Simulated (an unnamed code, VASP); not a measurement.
Ba2TeS: VASP beside the unnamed code

INCAR

```
PREC = Accurate ; ENCUT = 520
EDIFF = 1E-6 ; ISMEAR = 0
SIGMA = 0.01 ; LREAL = F
LASPH = T ; NELM = 100
ALGO = Normal ; ISIF = 2
LWAVE = F ; LCHARG = F
GGA = PE ; NBANDS = 24
```

File KPOINTS:

```
Automatic mesh
0
Gamma
  4 4 4
```

File POSCAR:

```
Ba2TeS
1.0
    4.6978598781      0.0000000000      0.0000000000
    0.0000000000      4.6978598781      0.0000000000
    0.0000000000      0.0000000000      6.6503464921
S Ba Te
1 2 1
Direct
    0.0000000000      0.0000000000      0.0000000000
    0.0000000000      0.0000000000      0.5000000000
    0.5000000000      0.5000000000      0.0000000000
    0.5000000000      0.5000000000      0.5000000000
```

Input for the unnamed code:

```yaml
crystal:
  lattice:
    - [4.6978598781, 0.0, 0.0]
    - [0.0, 4.6978598781, 0.0]
    - [0.0, 0.0, 6.6503464921]
  atoms:
    - { symbol: S, position: [0.0, 0.0, 0.0] }
    - { symbol: Ba, position: [0.0, 0.0, 0.5] }
    - { symbol: Te, position: [0.5, 0.5, 0.5] }
    - { symbol: Ba, position: [0.5, 0.5, 0.0] }
kpoints:
  mp_grid: { grid: [4, 4, 4] }
hamiltonian:
  xc: pbe
scf:
  occupations: { method: fixed }
  n_extra_bands: 5
output:
  forces: true
  stress: true
  eigenvalues: true
```

Alike in both runs: task single point; functional PBE; k mesh 4 × 4 × 4; no spin polarisation.

|  | VASP | unnamed code |
| --- | --- | --- |
| version | VASP 6.6.1 | unnamed code |
| potentials or method | VASP PAW PBE potentials, release 64 (S, Ba_sv, Te) | plane waves, PAW |
| plane-wave cutoff (eV) | 520 | 420 |
| occupations | gaussian, width 0.01 eV | fixed |
| valence electrons in the cell | 32 | 42 |

The unnamed code gave:

```
gap on the k mesh at the Fermi level (eV) : 1.66
pressure (GPa)                            : 2.4
```

**Question.** What did VASP give for the same quantities?

**Answer.** gap on the k mesh at the Fermi level (eV): 1.55; pressure (GPa): 2.9.

VASP's potentials hold 32 valence electrons a cell and the unnamed code's 42, so a difference there can come from the potentials and not from the codes.

Neither program's run includes spin-orbit coupling.

Time and hardware:

|  | VASP | unnamed code |
| --- | --- | --- |
| wall time | not given | 3.9 s |
| run on | 1 core | 2 threads |
| processor | Intel Xeon 8259CL | Arm Neoverse N1 |
| launch command | `mpirun -np 1 vasp_std > vasp.out` | `dft run input.yaml --threads 2 --pin off --max-ram 2764MiB --backend cpu --events-out ev --progress --plain --runs-dir out` |

Each time is that of a single run on a shared host, so it is rough. A time includes anything else that the run computed. The unnamed code was a development build. These times show the scale of the cost.
